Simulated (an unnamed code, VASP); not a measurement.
Be: VASP beside the unnamed code

```xyz
2
Lattice="2.2696 0.0000 0.0000 -1.1348 1.9655 0.0000 0.0000 0.0000 3.5876" Properties=species:S:1:pos:R:3 pbc="T T T"
Be    0.0000    1.3103    0.8969
Be    1.1348    0.6552    2.6907
```

Change from the starting cell: mode 4 frozen in at +0.000 Å, equal normal strain along x, y and z +0.0250.

Alike in both runs: task single point; functional PBE; dispersion D3(BJ); k mesh 24 × 24 × 12; occupations gaussian, width 0.15 eV; no spin polarisation.

```csv
,VASP,unnamed code
version,VASP 6.6.1,unnamed code
potentials or method,"VASP PAW PBE potentials, release 64 (Be)","scalar-relativistic, plane waves, PAW"
plane-wave cutoff (eV),520,520
valence electrons in the cell,4,4
```

The unnamed code gave:

```
gap on the k mesh at the Fermi level (eV)                     : none
pressure (GPa)                                                : -8.7
traceless stress, the component that is largest in VASP (GPa) : -1.31
```

Question: Estimate VASP's values.

Answer: gap on the k mesh at the Fermi level (eV): none; pressure (GPa): -8.6; traceless stress, the component that is largest in VASP (GPa): -1.28.

A gap of «none» marks a metal or a gap that the smearing closes.

How long it took:

|  | VASP | unnamed code |
| --- | --- | --- |
| wall time | not given | 3.5 s |
| run on | 1 core | 1 thread |
| processor | Intel Xeon Platinum 8488C (Sapphire Rapids) | Arm Neoverse V1 |
| launch command | `mpirun -np 1 vasp_std > vasp.out` | `dft run input.yaml --threads 1 --pin off --max-ram 2048MiB --backend cpu --events-out ev --progress --plain --runs-dir out` |

Each time is that of a single run on a host shared with other jobs, which can slow it. A run may also have computed things that aren't shown. The unnamed code was a development build.
